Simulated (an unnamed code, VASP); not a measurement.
# MoSe2: VASP beside the unnamed code

```
Se Mo
1.0
     3.37000    0.00000    0.00000
    -1.68500    2.91851    0.00000
     0.00000    0.00000   32.68329
Se Mo
2 1
Direct
  0.33333 0.66667 0.45051
  0.33333 0.66667 0.54946
  0.00000 0.00000 0.49999
```

Alike in both runs: task single point; functional PBE; dispersion D3(BJ); k mesh 9 × 9 × 1; occupations gaussian, width 0.02 eV; no spin polarisation.

```csv
,VASP,unnamed code
version,VASP 6.6.1,unnamed code
potentials or method,"VASP PAW PBE potentials, release 64 (Se, Mo_sv), cutoff 400 eV","scalar-relativistic, plane waves, PAW"
valence electrons in the cell,26,46
```

The unnamed code gave:

```
gap on the k mesh at the Fermi level (eV) : 1.20
least direct gap on the mesh (eV)         : 1.26
rms of the force components (eV/Å)        : 0.222
```

Which values does VASP return?

gap on the k mesh at the Fermi level (eV): 1.20; least direct gap on the mesh (eV): 1.26; rms of the force components (eV/Å): 0.241.

VASP's potentials hold 26 valence electrons a cell and the unnamed code's 46, so a difference there can come from the potentials and not from the codes. The unnamed code's warnings: structure snapped to symmetry.

Cost of the runs:

|  | VASP | unnamed code |
| --- | --- | --- |
| wall time | not given | 17 s |
| run on | 1 core | 2 threads |
| processor | Intel Xeon Platinum 8559C (Emerald Rapids) | Arm Neoverse N1 |
| launch command | `mpirun -np 1 vasp_std > vasp.out` | `dft run input.yaml --threads 2 --pin off --max-ram 6144MiB --backend cpu --events-out ev --progress --plain --runs-dir out` |

Each time is that of a single run on a shared host, so it is rough. A time includes anything else that the run computed. The unnamed code was a development build.
